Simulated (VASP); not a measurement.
# ZnS (P6_3mc) in VASP: a series of runs

Runs on ZnS. Level: PBE. Tasks: relaxation of shape and atoms at fixed volume.

Program: VASP 6.6.1. These are calculated values, not measurements. Logs are shortened: lines on timing, memory, paths and dates and some standing lists are left out, and cuts for length are marked.

**1. The cell of the first run**

Symmetry: P6_3mc, No. 186, hexagonal system. Conventional cell: a = 3.681 Å, b = 3.681 Å, c = 6.057 Å, α = 90.00°, β = 90.00°, γ = 120.00°. Within 3.0 Å of Zn (site symmetry 3m) lie 4 S at 2.26 Å. S (site symmetry 3m) has 4 Zn at 2.26 Å within 3.0 Å.

**2. Relaxation of shape and atoms at fixed volume, PBE (17.76 Å³/atom)**

INCAR

```
ALGO = Normal
EDIFF = 1E-6
EDIFFG = -0.01
ENCUT = 600
GGA = PE
IBRION = 2
ISIF = 4
ISMEAR = 0
LASPH = T
LCHARG = F
LREAL = F
LWAVE = F
NELM = 100
NSW = 50
PREC = Accurate
SIGMA = 0.02
```

KPOINTS

```
k-points
0
Gamma
  12 12 6
```

POSCAR

```
ZnS
1.0
    3.6805920459      0.0000000000      0.0000000000
   -1.8402960229      3.1874862127      0.0000000000
    0.0000000000      0.0000000000      6.0567449392
Zn S
2 2
Direct
    0.3333333333      0.6666666667      0.0058881503
    0.6666666667      0.3333333333      0.5058881503
    0.3333333333      0.6666666667      0.3791118397
    0.6666666667      0.3333333333      0.8791118397
```

Potentials or basis: VASP PAW PBE potentials, release 64 (Zn, S).

The run is started by

```console
> cat potpaw_PBE.64/Zn/POTCAR potpaw_PBE.64/S/POTCAR > POTCAR
> mpirun -np 1 vasp_std > vasp.out
```

OUTCAR:

```text
EDIFF = 1E-6
   EDIFFG = -0.01
   ENCUT = 600
   GGA = PE
   IBRION = 2
   ISIF = 4
   ISMEAR = 0
   LASPH = T
   LREAL = F
   NELM = 100
   NSW = 50
   PREC = Accurate

 ion  position               nearest neighbor table
   1  0.333  0.667  0.006-   4 2.26   4 2.26   4 2.26   3 2.26
   2  0.667  0.333  0.506-   3 2.26   3 2.26   3 2.26   4 2.26
   3  0.333  0.667  0.379-   2 2.26   2 2.26   2 2.26   1 2.26
   4  0.667  0.333  0.879-   1 2.26   1 2.26   1 2.26   2 2.26

  LATTYP: Found a hexagonal cell.
 ALAT       =     3.6805920459
 C/A-ratio  =     1.6455898572

  Lattice vectors:

 A1 = (   3.6805920459,   0.0000000000,   0.0000000000)
 A2 = (  -1.8402960229,   3.1874862127,   0.0000000000)
 A3 = (   0.0000000000,   0.0000000000,   6.0567449392)

Analysis of symmetry for initial positions (statically):
=====================================================================
 Subroutine PRICEL returns:
 Original cell was already a primitive cell.

 Routine SETGRP: Setting up the symmetry group for a
 hexagonal supercell.

 Subroutine GETGRP returns: Found 12 space group operations
 (whereof  6 operations were pure point group operations)
 out of a pool of 24 trial point group operations.

The static configuration has the point symmetry C_3v.
 The point group associated with its full space group is C_6v.

Analysis of symmetry for dynamics (positions and initial velocities):
=====================================================================
 Subroutine PRICEL returns:
 Original cell was already a primitive cell.

 Routine SETGRP: Setting up the symmetry group for a
 hexagonal supercell.

 Subroutine GETGRP returns: Found 12 space group operations
 (whereof  6 operations were pure point group operations)
 out of a pool of 24 trial point group operations.

The dynamic configuration has the point symmetry C_3v.
 The point group associated with its full space group is C_6v.

 Subroutine INISYM returns: Found 12 space group operations
 (whereof  6 operations are pure point group operations),
 and found     1 'primitive' translations

----------------------------------------------------------------------------------------

                                     Primitive cell

  volume of cell :      71.0567

  direct lattice vectors                    reciprocal lattice vectors
     3.680592046  0.000000000  0.000000000     0.271695420  0.156863424  0.000000000
    -1.840296023  3.187486213  0.000000000     0.000000000  0.313726847  0.000000000
     0.000000000  0.000000000  6.056744939     0.000000000  0.000000000  0.165105186

  length of vectors
     3.680592046  3.680592046  6.056744939     0.313726847  0.313726847  0.165105186

  position of ions in fractional coordinates (direct lattice)
     0.333333333  0.666666667  0.005888150
     0.666666667  0.333333333  0.505888150
     0.333333333  0.666666667  0.379111840
     0.666666667  0.333333333  0.879111840

  ion indices of the primitive-cell ions
   primitive index   ion index
                 1           1
                 2           2
                 3           3
                 4           4

----------------------------------------------------------------------------------------

 KPOINTS: k-points

Automatic generation of k-mesh.
 Grid dimensions read from file:
 generate k-points for:   12   12    6

 Generating k-lattice:

  Cartesian coordinates                     Fractional coordinates (reciprocal lattice)
     0.022641285  0.013071952  0.000000000     0.083333333 -0.000000000  0.000000000
     0.000000000  0.026143904  0.000000000     0.000000000  0.083333333  0.000000000
     0.000000000  0.000000000  0.027517531     0.000000000  0.000000000  0.166666667

  Length of vectors
     0.026143904  0.026143904  0.027517531

  Shift w.r.t. Gamma in fractional coordinates (k-lattice)
     0.000000000  0.000000000  0.000000000

 Subroutine IBZKPT returns following result:
 ===========================================

 Found     76 irreducible k-points:

 Following reciprocal coordinates:
            Coordinates               Weight
  0.000000  0.000000  0.000000      1.000000
  0.083333  0.000000  0.000000      6.000000
  0.166667  0.000000  0.000000      6.000000
  0.250000  0.000000  0.000000      6.000000
  0.333333  0.000000  0.000000      6.000000
  0.416667 -0.000000  0.000000      6.000000
[... 16 lines left out ...]
  0.250000  0.000000  0.166667     12.000000
  0.333333  0.000000  0.166667     12.000000
 [... further k-points ...]
   k-points           NKPTS =     76   k-points in BZ     NKDIM =     76   number of bands    NBANDS=     22
   number of dos      NEDOS =    301   number of ions     NIONS =      4
   total plane-waves  NPLWV =  43200
   dimension x,y,z NGX =    30 NGY =   30 NGZ =   48
   dimension x,y,z NGXF=    60 NGYF=   60 NGZF=   96
   ions per type =               2   2
   NGX,Y,Z   is equivalent  to a cutoff of  13.55, 13.55, 13.18 a.u.
   NGXF,Y,Z  is equivalent  to a cutoff of  27.10, 27.10, 26.35 a.u.
 SYSTEM =  unknown system
   PREC   = accura    normal or accurate (medium, high low for compatibility)
   ISTART =      0    job   : 0-new  1-cont  2-samecut
   ICHARG =      2    charge: 1-file 2-atom 10-const
   ISPIN  =      1    spin polarized calculation?
   LNONCOLLINEAR =      F non collinear calculations
   LSORBIT =      F    spin-orbit coupling
   LASPH  =      T    aspherical Exc in radial PAW
   ENCUT  =  600.0 eV  44.10 Ry    6.64 a.u.   7.35  7.35 12.10*2*pi/ulx,y,z
   NELM   =    100;   NELMIN=  2; NELMDL= -5     # of ELM steps
   EDIFF  = 0.1E-05   stopping-criterion for ELM
   LREAL  =      F    real-space projection
   EDIFFG = -.1E-01   stopping-criterion for IOM
   NSW    =     50    number of steps for IOM
   IBRION =      2    ionic relax: 0-MD 1-quasi-New 2-CG
   NFREE  =      1    steps in history (QN), initial steepest desc. (CG)
   ISIF   =      4    stress and relaxation
   ISYM   =      2    0-nonsym 1-usesym 2-fastsym
   POTIM  = 0.5000    time-step for ionic-motion
   TEBEG  =    0.0;   TEEND  =   0.0 temperature during run
   PSTRESS=    0.0 pullay stress
   NELECT =      36.0000    total number of electrons
   NUPDOWN=      -1.0000    fix difference up-down
   EMIN   =  10.00;   EMAX   =-10.00  energy-range for DOS
   EFERMI =   0.00;   METHOD = LEGACY
   ISMEAR =     0;   SIGMA  =   0.02  broadening in eV -4-tet -1-fermi 0-gaus
   EFERMI_NEDOS =   21; number of points for ismear=-14 and -15
   IALGO  =     38    algorithm
   IMIX   =      4    mixing-type and parameters
     AMIX     =   0.40;   BMIX     =  1.00
     AMIX_MAG =   1.60;   BMIX_MAG =  1.00
  volume/ion in A,a.u.               =      17.76       119.88
  Fermi-wavevector in a.u.,A,eV,Ry     =   1.305090  2.466263 23.174269  1.703261
  Thomas-Fermi vector in A             =   2.435983
   LORBIT       =      0    0 simple, 1 ext, 2 COOP (PROOUT), +10 PAW based schemes
   GGA     = PE    functional components
   LHFCALC =     F    Hartree Fock is set to
   AEXX    =    0.0000 exact exchange contribution
   IVDW    =     0    specifies the selected vdW correction
   LEPSILON=     F    determine dielectric tensor
   LRPA    =     F    only Hartree local field effects (RPA)
 conjugate gradient relaxation of ions
 non-spin polarized calculation
 Gauss-broadening in eV      SIGMA  =   0.02
  energy-cutoff  :      600.00
  volume of cell :       71.06
 maximum number of plane-waves:      2412
 NGX is ok and might be reduce to    30

 number of electron      35.9999979 magnetization

 Free energy of the ion-electron system (eV)
  ---------------------------------------------------
  ext. energy  EPLUGINS =         0.00000000
  ---------------------------------------------------
  free energy    TOTEN  =       -13.36575037 eV

  energy without entropy =      -13.36575037  energy(sigma->0) =      -13.36575037

 E-fermi :   3.2698     XC(G=0): -10.1273

 val. band max:        3.1742906465   @ k =   0.0000   0.0000   0.0000
 cond. band min:       5.8355478190   @ k =   0.0000   0.0000   0.0000
 fundamental gap:      2.6612571725
 Fermi energy:         3.2698475360

 k-point     1 :       0.0000    0.0000    0.0000
  band No.  band energies     occupation
      1     -10.7910      2.00000
      2      -9.6598      2.00000
      3      -3.6648      2.00000
      4      -3.6381      2.00000
      5      -3.6381      2.00000
      6      -3.5375      2.00000
[... 14 lines left out ...]
     21       9.4010      0.00000
     22       9.4010      0.00000

 k-point     2 :       0.0833    0.0000    0.0000
  band No.  band energies     occupation
      1     -10.7349      2.00000
      2      -9.6272      2.00000
      3      -3.6571      2.00000
      4      -3.6417      2.00000
      5      -3.6265      2.00000
      6      -3.5341      2.00000
[... 14 lines left out ...]
     21       9.1548      0.00000
     22       9.5571      0.00000

 k-point     3 :       0.1667    0.0000    0.0000
  band No.  band energies     occupation
      1     -10.5735      2.00000
      2      -9.5386      2.00000
      3      -3.6702      2.00000
      4      -3.6194      2.00000
      5      -3.5969      2.00000
      6      -3.5174      2.00000
[... 14 lines left out ...]
     21       8.9602      0.00000
     22       9.9083      0.00000
[... 476 lines left out ...]
 k-point    23 :       0.2500    0.0000    0.1667
  band No.  band energies     occupation
      1     -10.2752      2.00000
      2      -9.4901      2.00000
      3      -3.7039      2.00000
      4      -3.5992      2.00000
      5      -3.5532      2.00000
      6      -3.4801      2.00000
[... 14 lines left out ...]
     21       9.2761      0.00000
     22       9.4849      0.00000

 k-point    24 :       0.3333    0.0000    0.1667
  band No.  band energies     occupation
      1      -9.9979      2.00000
      2      -9.3698      2.00000
      3      -3.7089      2.00000
      4      -3.5848      2.00000
      5      -3.5231      2.00000
      6      -3.3859      2.00000
[... 14 lines left out ...]
     21       9.0475      0.00000
     22       9.6421      0.00000

 [... further k-points ...]

------------------------ aborting loop because EDIFF is reached ----------------------------------------

  FORCE on cell =-STRESS in cart. coord.  units (eV):
  Direction    XX          YY          ZZ          XY          YZ          ZX
  --------------------------------------------------------------------------------------
  -------------------------------------------------------------------------------------
  Total        5.2692150      5.2692150      5.3289041      0.0000000      0.0000000      0.0000000
  in kB      118.8095130    118.8095130    120.1553750      0.0000000      0.0000000      0.0000000
  external PRESSURE =     119.2581337 kB  Pullay stress =       0.0000000 kB

 VOLUME and BASIS-vectors are now :
 -----------------------------------------------------------------------------
  energy-cutoff  :      600.00
  volume of cell :       71.06
      direct lattice vectors                 reciprocal lattice vectors
     3.680592046  0.000000000  0.000000000     0.271695420  0.156863424  0.000000000
    -1.840296023  3.187486213  0.000000000     0.000000000  0.313726847  0.000000000
     0.000000000  0.000000000  6.056744939     0.000000000  0.000000000  0.165105186

 POSITION                                       TOTAL-FORCE (eV/Angst)
 -----------------------------------------------------------------------------------
     -0.00000      2.12499      0.03566        -0.000000      0.000000      0.008534
      1.84030      1.06250      3.06404         0.000000     -0.000000      0.008534
     -0.00000      2.12499      2.29618        -0.000000      0.000000     -0.008534
      1.84030      1.06250      5.32456         0.000000     -0.000000     -0.008534
 -----------------------------------------------------------------------------------
    total drift:                               -0.000001     -0.000001      0.000017

  FREE ENERGIE OF THE ION-ELECTRON SYSTEM (eV)
  ---------------------------------------------------
  free  energy   TOTEN  =       -13.3657503689 eV

  energy  without entropy=      -13.3657503689  energy(sigma->0) =      -13.36575037

 reached required accuracy - stopping structural energy minimisation
```

Wall time 4 min (1 thread of Intel Xeon 8259CL, shared host); peak memory 0.27 GiB.

What came out:

```
Free energy                  : -13.3658 eV
Pressure after relaxing      : 11.9 GPa
Largest force after relaxing : 0.009 eV/Å
Band gap on the k mesh       : 2.66 eV
```

Forces on the atoms (eV/Å):
```
Zn   0.000  0.000  0.009
Zn   0.000  0.000  0.009
S    0.000  0.000 -0.009
S    0.000  0.000 -0.009
```

Final structure:
```yaml
crystal:
  lattice:
    - [3.68059, 0.00000, 0.00000]
    - [-1.84030, 3.18749, 0.00000]
    - [0.00000, 0.00000, 6.05674]
  atoms:
    - { symbol: Zn, position: [0.33333, 0.66667, 0.00589] }
    - { symbol: Zn, position: [0.66667, 0.33333, 0.50589] }
    - { symbol: S, position: [0.33333, 0.66667, 0.37911] }
    - { symbol: S, position: [0.66667, 0.33333, 0.87911] }
```

Caveat: the relaxation stopped at its first step, so nothing moved.

**3. Relaxation of shape and atoms at fixed volume, PBE (18.37 Å³/atom)**

This run uses another cell than the first one, of 18.37 Å³/atom.

INCAR

```
PREC     = Accurate       # precision mode
ENCUT    = 600            # plane-wave cutoff, eV
EDIFF    = 1E-6           # SCF threshold, eV
ISMEAR   = 0              # smearing method
SIGMA    = 0.02           # smearing width, eV
LREAL    = F              # projectors in reciprocal space
LASPH    = T              # aspherical terms in the spheres
NELM     = 100            # most SCF steps
ALGO     = Normal         # electronic algorithm
ISIF     = 4              # what is computed and relaxed
LWAVE    = F              # write WAVECAR
LCHARG   = F              # write CHGCAR
GGA      = PE             # functional
IBRION   = 2              # ionic algorithm
NSW      = 50             # ionic steps
EDIFFG   = -0.01          # ionic threshold
```

KPOINTS

```
regular mesh
0
Gamma
  12 12 6
```

POSCAR

```
ZnS
1.0
    3.7235590698      0.0000000000      0.0000000000
   -1.8617795349      3.2246967470      0.0000000000
    0.0000000000      0.0000000000      6.1195132033
Zn S
2 2
Direct
    0.3333333333      0.6666666667      0.0055659376
    0.6666666667      0.3333333333      0.5055659376
    0.3333333333      0.6666666667      0.3794340524
    0.6666666667      0.3333333333      0.8794340524
```

Potentials or basis: VASP PAW PBE potentials, release 64 (Zn, S).

The run is started by

```console
> cat potpaw_PBE.64/Zn/POTCAR potpaw_PBE.64/S/POTCAR > POTCAR
> mpirun -np 1 vasp_std > vasp.out
```

It took 5.2 min on 1 thread of Intel Xeon 8259CL, shared host; peak memory 0.29 GiB.

Results (log left out):

* Free energy: -13.5178 eV
* Energy gained by relaxing: 0.0 meV/atom
* Ionic steps: 2
* Pressure after relaxing: 8.2 GPa
* Largest force after relaxing: 0.005 eV/Å
* Band gap on the k mesh: 2.51 eV

Forces in eV/Å, atoms in the order of the input:
```
Zn   0.000  0.000  0.005
Zn   0.000  0.000  0.005
S    0.000  0.000 -0.005
S    0.000  0.000 -0.005
```

Stress tensor (GPa, compression positive):
```
8.19 0.00 0.00
0.00 8.19 0.00
0.00 0.00 8.29
```

Final structure:
```
Zn S
1.0
     3.72352    0.00000    0.00000
    -1.86176    3.22466    0.00000
     0.00000    0.00000    6.11964
Zn S
2 2
Direct
  0.33333 0.66667 0.00568
  0.66667 0.33333 0.50568
  0.33333 0.66667 0.37932
  0.66667 0.33333 0.87932
```

Levels at points of the mesh, in eV from the valence-band top:
```
           k point  band 14  band 15  band 16  band 17  band 18  band 19  band 20  band 21  band 22
(0.00, 0.00, 0.00)    -0.99    -0.99    -0.10     0.00     0.00     2.51     3.23     6.26     6.26
(0.50, 0.00, 0.00)    -4.39    -3.61    -2.49    -1.90    -0.98     3.60     4.41     5.04     6.85
(0.00, 0.00, 0.50)    -3.05    -0.52    -0.52    -0.52    -0.52     3.76     3.76     6.73     6.73
(0.50, 0.00, 0.50)    -5.19    -1.82    -1.82    -1.79    -1.79     3.54     3.54     5.17     5.17
```
